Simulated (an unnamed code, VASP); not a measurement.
Two plane-wave programs on Ni

```
Ni
1.0
     2.75366    0.00000    0.00000
     0.00000    2.75366    0.00000
     0.00000    0.00000    2.75366
Ni
2
Direct
  0.00000 0.00000 0.00000
  0.50000 0.50000 0.50000
```

Alike in both runs: task single point; functional r2SCAN; k mesh 19 × 19 × 19; occupations fermi-dirac, width 0.05 eV; collinear spin.

|  | VASP | unnamed code |
| --- | --- | --- |
| version | VASP 6.6.1 | unnamed code |
| potentials or method | VASP PAW PBE potentials, release 64 (Ni) | plane waves (500 eV) with PAW, scalar-relativistic |
| plane-wave cutoff (eV) | 520 | 500 |
| valence electrons in the cell | 20 | 36 |

```tsv
	VASP	unnamed code	unnamed code less VASP
net moment per atom (μB)	0.00	0.63	+0.633
size of the moment on the site where the two differ most (μB)	0.00	0.69	+0.687
```

The net moments are unlike, so the other rows may belong to different states. VASP's potentials were made for PBE, not for r2SCAN. Site moments also hang on the region over which each program counts them. VASP's potentials hold 20 valence electrons a cell and the unnamed code's 36, so a difference there can come from the potentials and not from the codes. The unnamed code's warnings: seeded moment not kept.

Cost of the runs:

- unnamed code: 7.1 min of wall time on 1 thread of an Intel Xeon Platinum 8259CL (Skylake/Cascade Lake), started by `dft run input.yaml --threads 1 --pin off --max-ram 3584MiB --backend cpu --events-out ev --progress --plain --runs-dir out`.

Each time is that of a single run on a host shared with other jobs, which can slow it. A time includes anything else that the run computed. The unnamed code was a development build. These times show the scale of the cost.
